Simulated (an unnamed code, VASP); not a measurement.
**CdSe in VASP and in the unnamed code**

```
Cd Se
1.0
     3.97875    0.00000    0.00000
    -1.98937    3.44570    0.00000
     0.00000    0.00000    6.59147
Cd Se
2 2
Direct
  0.00000 0.00000 0.00000
  0.00000 0.00000 0.50000
  0.33333 0.66667 0.25000
  0.66667 0.33333 0.75000
```

Alike in both runs: task single point; functional r2SCAN; k mesh 6 × 6 × 4; occupations fermi-dirac, width 0.02 eV; no spin polarisation.

|  | VASP | unnamed code |
| --- | --- | --- |
| version | VASP 6.6.1 | unnamed code |
| potentials or method | VASP PAW PBE potentials, release 64 (Cd, Se) | plane waves, PAW |
| plane-wave cutoff (eV) | 520 | 500 |
| valence electrons in the cell | 36 | 72 |

The unnamed code gave:

```
pressure (GPa)                                                : 2.3
traceless stress, the component that is largest in VASP (GPa) : 0.14
```

Question: Estimate VASP's values.

Answer: Pressure (GPa): 2.7; traceless stress, the component that is largest in VASP (GPa): 0.13.

VASP's potentials were made for PBE, not for r2SCAN. With one functional, cell and mesh, what is left measures potentials, basis and numerics. VASP's potentials hold 36 valence electrons a cell and the unnamed code's 72, so a difference there can come from the potentials and not from the codes.

Time and hardware:

- unnamed code: 4.8 s of wall time on 2 threads of an Arm Neoverse V2, started by `dft run input.yaml --threads 2 --pin off --max-ram 2764MiB --backend cpu --events-out ev --progress --plain --runs-dir out`.

Each time is that of a single run on a host shared with other jobs, which can slow it. A time includes anything else that the run computed. The unnamed code was a development build. These times show the scale of the cost.
